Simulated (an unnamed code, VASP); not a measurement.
**One calculation of AlGa7N8, two programs**

```
Al Ga N
1.0
     0.00000    0.00000   -5.16407
     3.17315    5.49606    0.00000
     3.17315   -5.49606    0.00000
Al Ga N
1 7 8
Direct
  0.00165 0.16667 0.33333
  0.00117 0.16727 0.83363
  0.00117 0.66637 0.33273
  0.00117 0.66637 0.83363
  0.50066 0.33252 0.66504
  0.50066 0.33252 0.16748
  0.50092 0.83333 0.66667
  0.50066 0.83496 0.16748
  0.63365 0.16667 0.33333
  0.62316 0.16719 0.83360
  0.62316 0.66640 0.33281
  0.62316 0.66640 0.83360
  0.12169 0.32993 0.65986
  0.12169 0.32993 0.17007
  0.12375 0.83333 0.66667
  0.12169 0.84014 0.17007
```

Alike in both runs: task single point; functional r2SCAN; k mesh 6 × 6 × 6; occupations gaussian, width 0.02 eV; no spin polarisation.

```csv
,VASP,unnamed code
version,VASP 6.6.1,unnamed code
potentials or method,"VASP PAW PBE potentials, release 64 (Al, Ga_d, N)","scalar-relativistic, plane waves, PAW"
plane-wave cutoff (eV),520,500
valence electrons in the cell,134,134
```

```tsv
	VASP	unnamed code	unnamed code less VASP
gap on the k mesh at the Fermi level (eV)	2.63	2.63	+0.004
least direct gap on the mesh (eV)	2.63	2.63	+0.004
pressure (GPa)	0.8	-0.1	-0.91
traceless stress, the component that is largest in VASP (GPa)	-0.17	-0.07	+0.099
rms of the force components (eV/Å)	0.043	0.020	-0.0229
```

VASP's potentials were made for PBE, not for r2SCAN. Atom by atom the forces differ by 0.023 eV/Å (rms over components). The functional is the same, so the differences come from potentials, cutoffs and numerics.

Run times:

- unnamed code: 30 s of wall time on 4 threads of an Arm Neoverse V2, started by `dft run input.yaml --threads 4 --pin off --max-ram 10240MiB --backend cpu --events-out ev --progress --plain --runs-dir out`.

Each time is that of a single run on a host shared with other jobs, which can slow it. A run may also have computed things that aren't shown. The unnamed code was a development build. These times show the scale of the cost.
